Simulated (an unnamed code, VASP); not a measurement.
## ScAl7N8 in VASP and in the unnamed code

```
CELL_PARAMETERS angstrom
0.00000 0.00000 -5.00701
3.16820 5.48749 0.00000
3.16820 -5.48749 0.00000
ATOMIC_POSITIONS crystal
Sc 0.00984 0.16667 0.33333
Al 0.00243 0.16777 0.83388
Al 0.00243 0.66612 0.33223
Al 0.00243 0.66612 0.83388
Al 0.50022 0.33646 0.67292
Al 0.50022 0.33646 0.16354
Al 0.50313 0.83333 0.66667
Al 0.50022 0.82708 0.16354
N 0.58668 0.16667 0.33333
N 0.62085 0.16527 0.83263
N 0.62085 0.66737 0.33473
N 0.62085 0.66737 0.83263
N 0.12355 0.34381 0.68763
N 0.12355 0.34381 0.15619
N 0.11920 0.83333 0.66667
N 0.12355 0.81237 0.15619
```

Alike in both runs: task single point; functional PBEsol; k mesh 6 × 6 × 6; occupations gaussian, width 0.02 eV; no spin polarisation.

|  | VASP | unnamed code |
| --- | --- | --- |
| version | VASP 6.6.1 | unnamed code |
| potentials or method | VASP PAW PBE potentials, release 64 (Sc_sv, Al, N) | scalar-relativistic, plane waves, PAW |
| plane-wave cutoff (eV) | 600 | 420 |
| valence electrons in the cell | 72 | 72 |

The unnamed code gave:

| Item | Value |
| --- | --- |
| gap on the k mesh at the Fermi level (eV) | 3.93 |
| least direct gap on the mesh (eV) | 3.93 |
| pressure (GPa) | 0.0 |
| rms of the force components (eV/Å) | 0.001 |

Q: What did VASP give for the same quantities?

A: gap on the k mesh at the Fermi level (eV): 3.95; least direct gap on the mesh (eV): 3.95; pressure (GPa): 0.0; rms of the force components (eV/Å): 0.015.

VASP's potentials were made for PBE, not for PBEsol. Atom by atom the forces differ by 0.015 eV/Å (rms over components).

Time and hardware:

|  | VASP | unnamed code |
| --- | --- | --- |
| wall time | not given | 2.5 s |
| run on | 1 core | 4 threads |
| processor | virtual AMD Turin | AMD EPYC 9B45 (Zen 5) |
| launch command | `mpirun -np 1 vasp_std > vasp.out` | `dft run input.yaml --threads 4 --pin off --max-ram 10240MiB --backend cpu --events-out ev --progress --plain --runs-dir out` |

Each run was timed once on a shared host, so it is rough. A time includes anything else that the run computed. The unnamed code was a development build. These times show the scale of the cost.
